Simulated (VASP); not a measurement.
RhPb3, 4 atoms in the cell. It takes space group Pm-3m (No. 221, cubic). The conventional cell has a = 4.687 Å, b = 4.687 Å, c = 4.687 Å, α = 90.00°, β = 90.00°, γ = 90.00°. Rh (site symmetry m-3m) has 12 Pb at 3.31 Å within 4.4 Å. Within 4.4 Å of Pb (site symmetry 4/mmm) lie 4 Rh at 3.31 Å and 8 Pb at 3.31 Å. 

```yaml
Program: VASP 6.6.1
Task: relaxation of cell and atoms
Functional: PBE
Potentials_or_basis: VASP PAW PBE potentials, release 64 (Rh_pv, Pb_d)
Cutoff: 600 eV
k_mesh: 10 × 10 × 10
Occupations: gaussian, width 0.1 eV
Spin: no spin polarisation
Dipole_correction: no
Further_INCAR_settings: ALGO = Fast; EDIFF = 1e-06; IBRION = 2; EDIFFG = -0.01; NSW = 100; ISIF = 3
```

Potentials or basis: VASP PAW PBE potentials, release 64 (Rh_pv, Pb_d).

Command:

```sh
$ cat potpaw_PBE.64/Rh_pv/POTCAR potpaw_PBE.64/Pb_d/POTCAR > POTCAR
$ mpirun -np 1 vasp_std > vasp.out
```

Hardware: 1 thread of Intel(R) Xeon(R) Platinum 8259CL CPU @ 2.50GHz (Skylake/Cascade Lake), with other jobs on the host.

Estimate the wall time of this run.

Wall time 12 min on 1 thread of Intel(R) Xeon(R) Platinum 8259CL CPU @ 2.50GHz (Skylake/Cascade Lake), on a shared host, peak memory 0.39 GiB. Counts: scf iterations 36, k points 56, ion steps 3.
